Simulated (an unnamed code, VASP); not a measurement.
**One calculation of Al4NiPd3, two programs**

Contents of INCAR:

```
PREC = Accurate ; ENCUT = 600
EDIFF = 1E-7 ; ISMEAR = -1
SIGMA = 0.15 ; LREAL = False
LASPH = True ; NELM = 120
ALGO = Normal ; ISIF = 3
LWAVE = False ; LCHARG = False
GGA = PE ; IBRION = 2
NSW = 80 ; EDIFFG = -0.001
GGA_COMPAT = False ; NELMIN = 4
```

Contents of KPOINTS:

```
regular mesh
0
Gamma
  10 10 10
```

Contents of POSCAR:

```
Al4NiPd3
1.0
   -3.0373203000      3.0373203000      3.0373203000
    3.0373203000     -3.0373203000      3.0373203000
    3.0373203000      3.0373203000     -3.0373203000
Al Ni Pd
4 1 3
Direct
    0.5000000000      0.5000000000      0.5000000000
    0.0000000000      0.5000000000      0.0000000000
    0.5000000000      0.0000000000      0.0000000000
    0.0000000000      0.0000000000      0.5000000000
    0.0000000000      0.0000000000      0.0000000000
    0.5000000000      0.0000000000      0.5000000000
    0.0000000000      0.5000000000      0.5000000000
    0.5000000000      0.5000000000      0.0000000000
```

Input for the unnamed code:

```yaml
crystal:
  lattice:
    - [-3.0373203, 3.0373203, 3.0373203]
    - [3.0373203, -3.0373203, 3.0373203]
    - [3.0373203, 3.0373203, -3.0373203]
  atoms:
    - { symbol: Al, position: [0.5, 0.5, 0.5] }
    - { symbol: Al, position: [0.0, 0.5, 0.0] }
    - { symbol: Al, position: [0.5, 0.0, 0.0] }
    - { symbol: Al, position: [0.0, 0.0, 0.5] }
    - { symbol: Ni, position: [0.0, 0.0, 0.0] }
    - { symbol: Pd, position: [0.5, 0.0, 0.5] }
    - { symbol: Pd, position: [0.0, 0.5, 0.5] }
    - { symbol: Pd, position: [0.5, 0.5, 0.0] }
basis:
  ecutwfc: 420
kpoints:
  mp_grid: { grid: [10, 10, 10] }
hamiltonian:
  xc: pbe
scf:
  occupations: { method: fermi_dirac, width: 0.15 }
output:
  forces: true
  stress: true
  eigenvalues: true
relax:
  adjacent_minimum: "off"
  f_tol: 0.001
  max_steps: 60
  cell: { stress_tol: 0.01 }
```

Alike in both runs: task relaxation of cell and atoms; functional PBE; k mesh 10 × 10 × 10; occupations fermi-dirac, width 0.15 eV; no spin polarisation.

```csv
,VASP,unnamed code
version,VASP 6.6.1,unnamed code
potentials or method,"VASP PAW PBE potentials, release 64 (Al, Ni, Pd)","scalar-relativistic, plane waves, PAW"
plane-wave cutoff (eV),600,420
valence electrons in the cell,52,84
```

|  | VASP | unnamed code | unnamed code less VASP |
| --- | --- | --- | --- |
| gap on the k mesh at the Fermi level, each at its own relaxed structure (eV) | none | none | - |
| relaxed volume (Å³/atom) | 14.02 | 14.02 | +0.002 |
| relaxed length of the cell vector where the two differ most in proportion (Å) | 5.262 | 5.262 | +0.0002 |

A gap of «none» marks a metal or a gap that the smearing closes. VASP's potentials hold 52 valence electrons a cell and the unnamed code's 84, so a difference there can come from the potentials and not from the codes.

Run times:

|  | unnamed code | VASP |
| --- | --- | --- |
| wall time | 13 s | not given |
| run on | 4 threads | 1 core |
| processor | Arm Neoverse V2 | virtual AMD Turin |
| launch command | `dft run input.yaml --threads 4 --pin off --max-ram 8192MiB --backend cpu --events-out ev --progress --plain --runs-dir out` | `mpirun -np 1 vasp_std > vasp.out` |

Each run was timed once on a host shared with other jobs, which can slow it. The unnamed code's time covers its whole relaxation, of 4 steps. The unnamed code was a development build. These times show the scale of the cost.
